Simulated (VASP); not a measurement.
Here is a VASP 6.6.1 calculation.

File INCAR:

```
SYSTEM = BiW
PREC = Accurate
ENCUT = 600
EDIFF = 1E-6
ISMEAR = -1
SIGMA = 0.1
LREAL = .False.
LASPH = .True.
NELM = 80
ALGO = Normal
ISIF = 3
LWAVE = .False.
LCHARG = .False.
GGA = PE
IBRION = 2
NSW = 32
EDIFFG = -0.005
PSTRESS = 380.0
```

The input KPOINTS:

```
regular mesh
0
Gamma
  12 12 12
  0 0 0
```

Contents of POSCAR:

```
BiW
1.0
    3.2477970882      0.0000000000      0.0000000000
    0.0000000000      3.2477970882      0.0000000000
    0.0000000000      0.0000000000      3.2477970882
W Bi
1 1
Direct
    0.0000000000      0.0000000000      0.0000000000
    0.5000000000      0.5000000000      0.5000000000
```

Potentials or basis: VASP PAW PBE potentials, release 64 (W_sv, Bi_d).

Run with:

```sh
$ cat potpaw_PBE.64/W_sv/POTCAR potpaw_PBE.64/Bi_d/POTCAR > POTCAR
$ mpirun -np 1 vasp_std > vasp.out
```

What does it give for the band gap on the k mesh?

Zero (an odd number of electrons rules out a gap without spin polarisation).

Estimate the relaxed cell.

a = 3.249 Å, b = 3.249 Å, c = 3.249 Å, α = 90.00°, β = 90.00°, γ = 90.00°.

What does it give for the relaxed volume?

17.15 Å³/atom.

Step by step:
| step | energy change (eV) | largest force (eV/Å) | pressure (GPa) | volume (Å³) |
| --- | --- | --- | --- | --- |
| 1 | 0.0000 | 0.0000 | 38.37 | 34.26 |
| 2 | -0.0460 | 0.0000 | 36.60 | 34.45 |
| 3 | -0.0097 | 0.0000 | 38.02 | 34.30 |

Caveat: the cell is relaxed towards a set pressure, so the run minimises the enthalpy, not the energy; spin-orbit coupling is left out, which moves the levels of the heavy elements.

Timing: the PBE cell relaxation behind this (2 atoms in its input) took 84 s of wall time on one MPI rank of Intel Xeon Platinum 8259CL (Skylake/Cascade Lake). The host was shared, so the time is rough.
